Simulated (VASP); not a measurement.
Here is a VASP 6.6.1 calculation.

Contents of INCAR:

```
ALGO = Normal
EDIFF = 1E-6
ENCUT = 500
GGA = PS
GGA_COMPAT = False
ISIF = 2
ISMEAR = -1
LASPH = True
LCHARG = False
LREAL = False
LWAVE = False
NBANDS = 10
NELM = 120
PREC = Accurate
SIGMA = 0.15
```

File KPOINTS:

```
k-points
0
Gamma
  10 10 10
```

POSCAR

```
Br
1.0
   -1.4234920000      1.4234920000      3.5775170000
    1.4234920000     -1.4234920000      3.5775170000
    1.4234920000      1.4234920000     -3.5775170000
Br
1
Direct
    0.0000000000      0.0000000000      0.0000000000
```

Potentials or basis: VASP PAW PBE potentials, release 64 (Br).

Run with:

```console
$ cat potpaw_PBE.64/Br/POTCAR > POTCAR
$ mpirun -np 1 vasp_std > vasp.out
```

Q: What does it give for the pressure?

A: -1.0 GPa.

Q: What does it give for the band gap on the k mesh?

A: Zero (an odd number of electrons rules out a gap without spin polarisation).

Stress tensor (GPa, compression positive):
```
-1.53  0.00  0.00
 0.00 -1.53  0.00
 0.00  0.00  0.15
```

Caveat: the PAW data sets were made with another functional, which shifts forces and pressure a little; an odd number of electrons without spin polarisation forces a metal; a magnetic or distorted state may lie lower.

Cost: the PBEsol single point behind this took 38 s of wall time on one MPI rank of Intel Xeon (Emerald Rapids). The host was shared with other jobs.
